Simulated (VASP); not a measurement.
# K2Pt in VASP: notebook

K2Pt is run at these levels: LDA; tasks: single point.

Everything below comes from runs of VASP 6.6.1. Logs are shortened: lines on timing, memory, paths and dates and some standing lists are left out, and cuts for length are marked.

**1. The cell of the first run**

It takes space group I4/mmm (No. 139, tetragonal). The conventional cell has a = 5.268 Å, b = 5.268 Å, c = 7.563 Å, α = 90.00°, β = 90.00°, γ = 90.00°. Within 4.3 Å of K (site symmetry -4m2) lie 4 Pt at 3.24 Å and 6 K at 3.72 to 3.78 Å. Pt (site symmetry 4/mmm) has 8 K at 3.24 Å within 4.3 Å.

**2. Single point, LDA (strain -0.015 along x and y, +0.000 along z)**

File INCAR:

```
SYSTEM = K2Pt
ALGO = Normal
EDIFF = 1E-6
ENCUT = 500
GGA_COMPAT = .False.
ISIF = 2
ISMEAR = 0
LASPH = .True.
LCHARG = .False.
LREAL = .False.
LWAVE = .False.
NBANDS = 21
NELM = 120
PREC = Accurate
SIGMA = 0.05
```

File KPOINTS:

```
k-points
0
Gamma
  6 6 6
  0 0 0
```

File POSCAR:

```
K2Pt
1.0
    0.0000000000      3.7247411929      3.7814631400
    3.7247411929      0.0000000000      3.7814631400
    3.7247411929      3.7247411929      0.0000000000
K Pt
2 1
Direct
    0.7500000000      0.7500000000      0.7500000000
    0.2500000000      0.2500000000      0.2500000000
    0.0000000000      0.0000000000      0.0000000000
```

Potentials or basis: VASP PAW LDA potentials, release 64 (K_sv, Pt).

The run is started by

```bash
cat potpaw_LDA.64/K_sv/POTCAR potpaw_LDA.64/Pt/POTCAR > POTCAR
mpirun -np 1 vasp_std > vasp.out
```

OUTCAR:

```text
SYSTEM = K2Pt
   EDIFF = 1E-6
   ENCUT = 500
   ISIF = 2
   ISMEAR = 0
   LASPH = .True.
   LREAL = .False.
   NELM = 120
   PREC = Accurate

 ion  position               nearest neighbor table
   1  0.750  0.750  0.750-   3 3.24   3 3.24   3 3.24   3 3.24   2 3.72   2 3.72   2 3.72   2 3.72
                             2 3.78   2 3.78
   2  0.250  0.250  0.250-   3 3.24   3 3.24   3 3.24   3 3.24   1 3.72   1 3.72   1 3.72   1 3.72
                             1 3.78   1 3.78
   3  0.000  0.000  0.000-   1 3.24   1 3.24   1 3.24   1 3.24   2 3.24   2 3.24   2 3.24   2 3.24

  LATTYP: Found a body centered tetragonal cell.
 ALAT       =     5.2675795113
 C/A-ratio  =     1.4357498095

  Lattice vectors:

 A1 = (  -3.7247411929,   0.0000000000,   3.7814631400)
 A2 = (   3.7247411929,   0.0000000000,   3.7814631400)
 A3 = (   0.0000000000,   3.7247411929,  -3.7814631400)

Analysis of symmetry for initial positions (statically):
=====================================================================
 Subroutine PRICEL returns:
 Original cell was already a primitive cell.

 Routine SETGRP: Setting up the symmetry group for a
 body centered tetragonal supercell.

 Subroutine GETGRP returns: Found 16 space group operations
 (whereof 16 operations were pure point group operations)
 out of a pool of 16 trial point group operations.

The static configuration has the point symmetry D_4h.

Analysis of symmetry for dynamics (positions and initial velocities):
=====================================================================
 Subroutine PRICEL returns:
 Original cell was already a primitive cell.

 Routine SETGRP: Setting up the symmetry group for a
 body centered tetragonal supercell.

 Subroutine GETGRP returns: Found 16 space group operations
 (whereof 16 operations were pure point group operations)
 out of a pool of 16 trial point group operations.

The dynamic configuration has the point symmetry D_4h.

 Subroutine INISYM returns: Found 16 space group operations
 (whereof 16 operations are pure point group operations),
 and found     1 'primitive' translations

----------------------------------------------------------------------------------------

                                     Primitive cell

  volume of cell :     104.9257

  direct lattice vectors                    reciprocal lattice vectors
     0.000000000  3.724741193  3.781463140    -0.134237515  0.134237515  0.132223952
     3.724741193  0.000000000  3.781463140     0.134237515 -0.134237515  0.132223952
     3.724741193  3.724741193  0.000000000     0.134237515  0.134237515 -0.132223952

  length of vectors
     5.307839526  5.307839526  5.267579511     0.231349506  0.231349506  0.231349506

  position of ions in fractional coordinates (direct lattice)
     0.750000000  0.750000000  0.750000000
     0.250000000  0.250000000  0.250000000
     0.000000000  0.000000000  0.000000000

  ion indices of the primitive-cell ions
   primitive index   ion index
                 1           1
                 2           2
                 3           3

----------------------------------------------------------------------------------------

 KPOINTS: k-points

Automatic generation of k-mesh.
 Grid dimensions read from file:
 generate k-points for:    6    6    6

 Generating k-lattice:

  Cartesian coordinates                     Fractional coordinates (reciprocal lattice)
    -0.022372919  0.022372919  0.022037325     0.166666667 -0.000000000  0.000000000
     0.022372919 -0.022372919  0.022037325    -0.000000000  0.166666667  0.000000000
     0.022372919  0.022372919 -0.022037325     0.000000000  0.000000000  0.166666667

  Length of vectors
     0.038558251  0.038558251  0.038558251

  Shift w.r.t. Gamma in fractional coordinates (k-lattice)
     0.000000000  0.000000000  0.000000000

 Subroutine IBZKPT returns following result:
 ===========================================

 Found     30 irreducible k-points:

 Following reciprocal coordinates:
            Coordinates               Weight
  0.000000  0.000000  0.000000      1.000000
  0.166667  0.000000  0.000000      8.000000
  0.333333 -0.000000  0.000000      8.000000
  0.500000  0.000000  0.000000      4.000000
  0.166667  0.166667  0.000000      2.000000
  0.333333  0.166667  0.000000      8.000000
[... 16 lines left out ...]
  0.333333  0.000000  0.333333      4.000000
  0.500000  0.000000  0.333333     16.000000
 [... further k-points ...]
   k-points           NKPTS =     30   k-points in BZ     NKDIM =     30   number of bands    NBANDS=     21
   number of dos      NEDOS =    301   number of ions     NIONS =      3
   total plane-waves  NPLWV =  64000
   dimension x,y,z NGX =    40 NGY =   40 NGZ =   40
   dimension x,y,z NGXF=    80 NGYF=   80 NGZF=   80
   ions per type =               2   1
   NGX,Y,Z   is equivalent  to a cutoff of  12.53, 12.53, 12.62 a.u.
   NGXF,Y,Z  is equivalent  to a cutoff of  25.06, 25.06, 25.25 a.u.
 SYSTEM =  K2Pt
   PREC   = accura    normal or accurate (medium, high low for compatibility)
   ISTART =      0    job   : 0-new  1-cont  2-samecut
   ICHARG =      2    charge: 1-file 2-atom 10-const
   ISPIN  =      1    spin polarized calculation?
   LNONCOLLINEAR =      F non collinear calculations
   LSORBIT =      F    spin-orbit coupling
   LASPH  =      T    aspherical Exc in radial PAW
   ENCUT  =  500.0 eV  36.75 Ry    6.06 a.u.   9.68  9.68  9.60*2*pi/ulx,y,z
   NELM   =    120;   NELMIN=  2; NELMDL= -5     # of ELM steps
   EDIFF  = 0.1E-05   stopping-criterion for ELM
   LREAL  =      F    real-space projection
[... 7 lines left out ...]
   TEBEG  =    0.0;   TEEND  =   0.0 temperature during run
   PSTRESS=    0.0 pullay stress
   NELECT =      28.0000    total number of electrons
   NUPDOWN=      -1.0000    fix difference up-down
   EMIN   =  10.00;   EMAX   =-10.00  energy-range for DOS
   EFERMI =   0.00;   METHOD = LEGACY
   ISMEAR =     0;   SIGMA  =   0.05  broadening in eV -4-tet -1-fermi 0-gaus
   EFERMI_NEDOS =   21; number of points for ismear=-14 and -15
   IALGO  =     38    algorithm
   IMIX   =      4    mixing-type and parameters
     AMIX     =   0.40;   BMIX     =  1.00
     AMIX_MAG =   1.60;   BMIX_MAG =  1.00
  volume/ion in A,a.u.               =      34.98       236.02
  Fermi-wavevector in a.u.,A,eV,Ry     =   1.053983  1.991739 15.114434  1.110880
  Thomas-Fermi vector in A             =   2.189125
   LORBIT       =      0    0 simple, 1 ext, 2 COOP (PROOUT), +10 PAW based schemes
   GGA     = CA    functional components
   LHFCALC =     F    Hartree Fock is set to
   AEXX    =    0.0000 exact exchange contribution
   IVDW    =     0    specifies the selected vdW correction
   LEPSILON=     F    determine dielectric tensor
   LRPA    =     F    only Hartree local field effects (RPA)
 non-spin polarized calculation
 Gauss-broadening in eV      SIGMA  =   0.05
  energy-cutoff  :      500.00
  volume of cell :      104.93
 maximum number of plane-waves:      2702
   NGX = 19   NGY = 19   NGZ = 19

 number of electron      28.0000002 magnetization

 Free energy of the ion-electron system (eV)
  ---------------------------------------------------
  ext. energy  EPLUGINS =         0.00000000
  ---------------------------------------------------
  free energy    TOTEN  =        -9.48401633 eV

  energy without entropy =       -9.48401633  energy(sigma->0) =       -9.48401633

 E-fermi :   0.3836     XC(G=0):  -8.1468

 val. band max:        0.1507487788   @ k =   0.5000   0.5000   0.0000
 cond. band min:       1.5154594150   @ k =   0.5000   0.0000   0.0000
 fundamental gap:      1.3647106363
 Fermi energy:         0.3836298953

 k-point     1 :       0.0000    0.0000    0.0000
  band No.  band energies     occupation
      1     -29.1072      2.00000
      2     -29.0274      2.00000
      3     -12.9759      2.00000
      4     -12.9759      2.00000
      5     -12.9429      2.00000
      6     -12.7185      2.00000
[... 13 lines left out ...]
     20       6.0468      0.00000
     21       9.2861      0.00000

 k-point     2 :       0.1667    0.0000    0.0000
  band No.  band energies     occupation
      1     -29.1016      2.00000
      2     -29.0326      2.00000
      3     -12.9607      2.00000
      4     -12.9591      2.00000
      5     -12.9296      2.00000
      6     -12.7412      2.00000
[... 13 lines left out ...]
     20       6.8544      0.00000
     21       8.2004      0.00000

 k-point     3 :       0.3333   -0.0000    0.0000
  band No.  band energies     occupation
      1     -29.0865      2.00000
      2     -29.0468      2.00000
      3     -12.9214      2.00000
      4     -12.9125      2.00000
      5     -12.8930      2.00000
      6     -12.8034      2.00000
[... 13 lines left out ...]
     20       6.8001      0.00000
     21       7.2844      0.00000

 k-point     4 :       0.5000    0.0000    0.0000
  band No.  band energies     occupation
      1     -29.0668      2.00000
      2     -29.0661      2.00000
      3     -12.8780      2.00000
      4     -12.8584      2.00000
      5     -12.8502      2.00000
      6     -12.8434      2.00000
[... 13 lines left out ...]
     20       6.3196      0.00000
     21       7.0063      0.00000

 k-point     5 :       0.1667    0.1667    0.0000
  band No.  band energies     occupation
      1     -29.1009      2.00000
      2     -29.0331      2.00000
      3     -12.9846      2.00000
      4     -12.9846      2.00000
      5     -12.8721      2.00000
      6     -12.8075      2.00000
[... 13 lines left out ...]
     20       7.1972      0.00000
     21       7.9398      0.00000
[... 382 lines left out ...]
     20       6.7899      0.00000
     21       7.0847      0.00000

 k-point    22 :      -0.3333    0.5000    0.1667
  band No.  band energies     occupation
      1     -29.0751      2.00000
      2     -29.0571      2.00000
      3     -13.0471      2.00000
      4     -13.0253      2.00000
      5     -12.9300      2.00000
      6     -12.7699      2.00000
[... 13 lines left out ...]
     20       6.4918      0.00000
     21       7.0006      0.00000

 k-point    23 :       0.3333    0.0000    0.3333
  band No.  band energies     occupation
      1     -29.0849      2.00000
      2     -29.0478      2.00000
      3     -13.0068      2.00000
      4     -12.9971      2.00000
      5     -12.9731      2.00000
      6     -12.7315      2.00000
[... 13 lines left out ...]
     20       6.4943      0.00000
     21       7.4756      0.00000

 k-point    24 :       0.5000    0.0000    0.3333
  band No.  band energies     occupation
      1     -29.0761      2.00000
      2     -29.0562      2.00000
      3     -13.0557      2.00000
      4     -12.9972      2.00000
      5     -12.9660      2.00000
      6     -12.7102      2.00000
[... 13 lines left out ...]
     20       6.4423      0.00000
     21       7.1091      0.00000

 [... further k-points ...]

------------------------ aborting loop because EDIFF is reached ----------------------------------------

  FORCE on cell =-STRESS in cart. coord.  units (eV):
  Direction    XX          YY          ZZ          XY          YZ          ZX
  --------------------------------------------------------------------------------------
  -------------------------------------------------------------------------------------
  Total       -0.8448093     -0.8448093     -1.0596989      0.0000000      0.0000000     -0.0000000
  in kB      -12.8999249    -12.8999249    -16.1812106      0.0000000      0.0000000     -0.0000000
  external PRESSURE =     -13.9936868 kB  Pullay stress =       0.0000000 kB

 VOLUME and BASIS-vectors are now :
 -----------------------------------------------------------------------------
  energy-cutoff  :      500.00
  volume of cell :      104.93
      direct lattice vectors                 reciprocal lattice vectors
     0.000000000  3.724741193  3.781463140    -0.134237515  0.134237515  0.132223952
     3.724741193  0.000000000  3.781463140     0.134237515 -0.134237515  0.132223952
     3.724741193  3.724741193  0.000000000     0.134237515  0.134237515 -0.132223952

 POSITION                                       TOTAL-FORCE (eV/Angst)
 -----------------------------------------------------------------------------------
      5.58711      5.58711      5.67219         0.000000     -0.000000      0.000000
      1.86237      1.86237      1.89073         0.000000      0.000000      0.000000
      0.00000      0.00000      0.00000        -0.000000      0.000000      0.000000
 -----------------------------------------------------------------------------------
    total drift:                               -0.000000     -0.000000      0.000000

  FREE ENERGIE OF THE ION-ELECTRON SYSTEM (eV)
  ---------------------------------------------------
  free  energy   TOTEN  =        -9.4840163293 eV

  energy  without entropy=       -9.4840163293  energy(sigma->0) =       -9.48401633
```

It took 92 s on 1 thread of Intel Xeon 8481C, shared host; peak memory 0.23 GiB.

What came out:

* Free energy: -9.4840 eV
* Pressure: -1.4 GPa
* Band gap on the k mesh: 1.36 eV (least direct gap 1.44 eV)

Stress tensor (GPa, compression positive):
```
-1.29  0.00  0.00
 0.00 -1.29  0.00
 0.00  0.00 -1.62
```

Caveat: the cell differs from its parent crystal (strain -0.015 along x and y, +0.000 along z); spin-orbit coupling is left out, which moves the levels of the heavy elements. A k mesh can miss the band edges.

**3. Single point, LDA (strain -0.030 along x and y, +0.000 along z)**

INCAR is that of step 2.

KPOINTS is that of step 2.

File POSCAR:

```
K2Pt
1.0
    0.0000000000      3.6680192458      3.7814631400
    3.6680192458      0.0000000000      3.7814631400
    3.6680192458      3.6680192458      0.0000000000
K Pt
2 1
Direct
    0.7500000000      0.7500000000      0.7500000000
    0.2500000000      0.2500000000      0.2500000000
    0.0000000000      0.0000000000      0.0000000000
```

Potentials or basis: VASP PAW LDA potentials, release 64 (K_sv, Pt).

The run is started by

```bash
cat potpaw_LDA.64/K_sv/POTCAR potpaw_LDA.64/Pt/POTCAR > POTCAR
mpirun -np 1 vasp_std > vasp.out
```

OUTCAR:

```text
SYSTEM = K2Pt
   EDIFF = 1E-6
   ENCUT = 500
   ISIF = 2
   ISMEAR = 0
   LASPH = .True.
   LREAL = .False.
   NELM = 120
   PREC = Accurate

 ion  position               nearest neighbor table
   1  0.750  0.750  0.750-   3 3.21   3 3.21   3 3.21   3 3.21   2 3.67   2 3.67   2 3.67   2 3.67
                             2 3.78   2 3.78
   2  0.250  0.250  0.250-   3 3.21   3 3.21   3 3.21   3 3.21   1 3.67   1 3.67   1 3.67   1 3.67
                             1 3.78   1 3.78
   3  0.000  0.000  0.000-   1 3.21   1 3.21   1 3.21   1 3.21   2 3.21   2 3.21   2 3.21   2 3.21

  LATTYP: Found a body centered tetragonal cell.
 ALAT       =     5.1873625645
 C/A-ratio  =     1.4579521262
[... 773 lines left out ...]
  --------------------------------------------------------------------------------------
  -------------------------------------------------------------------------------------
  Total       -0.4493164     -0.4493164     -0.8720869      0.0000000     -0.0000000      0.0000000
  in kB       -7.0747289     -7.0747289    -13.7314778      0.0000000     -0.0000000      0.0000000
  external PRESSURE =      -9.2936452 kB  Pullay stress =       0.0000000 kB

 VOLUME and BASIS-vectors are now :
 -----------------------------------------------------------------------------
  energy-cutoff  :      500.00
  volume of cell :      101.75
      direct lattice vectors                 reciprocal lattice vectors
     0.000000000  3.668019246  3.781463140    -0.136313352  0.136313352  0.132223952
     3.668019246  0.000000000  3.781463140     0.136313352 -0.136313352  0.132223952
     3.668019246  3.668019246  0.000000000     0.136313352  0.136313352 -0.132223952

 POSITION                                       TOTAL-FORCE (eV/Angst)
 -----------------------------------------------------------------------------------
      5.50203      5.50203      5.67219        -0.000000     -0.000000      0.000000
      1.83401      1.83401      1.89073         0.000000      0.000000      0.000000
      0.00000      0.00000      0.00000        -0.000000     -0.000000      0.000000
 -----------------------------------------------------------------------------------
    total drift:                               -0.000000     -0.000000      0.000000

  FREE ENERGIE OF THE ION-ELECTRON SYSTEM (eV)
  ---------------------------------------------------
  free  energy   TOTEN  =        -9.5030549027 eV

  energy  without entropy=       -9.5030549027  energy(sigma->0) =       -9.50305490
```

OSZICAR:

```text
N       E                     dE             d eps       ncg     rms          rms(c)
DAV:   1     0.196157670729E+03    0.19616E+03   -0.12478E+04  1284   0.114E+03
DAV:   2     0.443504960261E+01   -0.19172E+03   -0.18061E+03  1447   0.343E+02
DAV:   3    -0.960448844087E+01   -0.14040E+02   -0.13915E+02  2183   0.707E+01
DAV:   4    -0.101271930015E+02   -0.52270E+00   -0.52204E+00  1825   0.124E+01
DAV:   5    -0.101464862779E+02   -0.19293E-01   -0.19292E-01  1906   0.148E+00    0.628E+00
DAV:   6    -0.961261757741E+01    0.53387E+00   -0.20045E+00  1390   0.576E+00    0.564E+00
DAV:   7    -0.953879751444E+01    0.73820E-01   -0.25333E-01  2118   0.247E+00    0.349E+00
DAV:   8    -0.950143434978E+01    0.37363E-01   -0.92908E-02  1380   0.157E+00    0.419E-01
DAV:   9    -0.950246779425E+01   -0.10334E-02   -0.76389E-03  1871   0.395E-01    0.197E-01
DAV:  10    -0.950295141670E+01   -0.48362E-03   -0.58386E-04  1395   0.143E-01    0.506E-02
DAV:  11    -0.950305521189E+01   -0.10380E-03   -0.33382E-04  1710   0.884E-02    0.298E-02
DAV:  12    -0.950305888482E+01   -0.36729E-05   -0.13047E-04  1333   0.407E-02    0.127E-02
DAV:  13    -0.950305606898E+01    0.28158E-05   -0.53790E-05  1278   0.278E-02    0.705E-03
DAV:  14    -0.950305489486E+01    0.11741E-05   -0.46383E-06  1238   0.102E-02    0.254E-03
DAV:  15    -0.950305490268E+01   -0.78180E-08   -0.98328E-08   920   0.184E-03
   1 F= -.95030549E+01 E0= -.95030549E+01  d E =-.737058E-16
```

Run time: 88 s. Hardware: 1 thread of Intel Xeon 8481C, shared host; peak memory 0.23 GiB.

What came out:

```yaml
Free_energy: -9.5031 eV
Pressure: -0.9 GPa
Band_gap_on_the_k_mesh: 1.41 eV (least direct gap 1.48 eV)
```

Levels at points of the mesh, in eV from the valence-band top:
| k point | band 12 | band 13 | band 14 | band 15 | band 16 | band 17 |
| --- | --- | --- | --- | --- | --- | --- |
| (0.00, 0.00, 0.00) | -0.06 | -0.06 | -0.05 | 3.46 | 3.58 | 3.58 |
| (0.50, 0.00, 0.00) | -0.15 | -0.10 | -0.07 | 1.41 | 4.21 | 4.37 |
| (0.50, 0.50, 0.00) | -0.09 | -0.09 | 0.00 | 1.53 | 3.86 | 4.49 |
| (0.50, 0.00, 0.50) | -0.07 | -0.05 | -0.01 | 1.65 | 3.89 | 4.33 |

Caveat: the cell differs from its parent crystal (strain -0.030 along x and y, +0.000 along z); spin-orbit coupling is left out, which moves the levels of the heavy elements. A k mesh can miss the band edges.

[end of part 1 of 2]
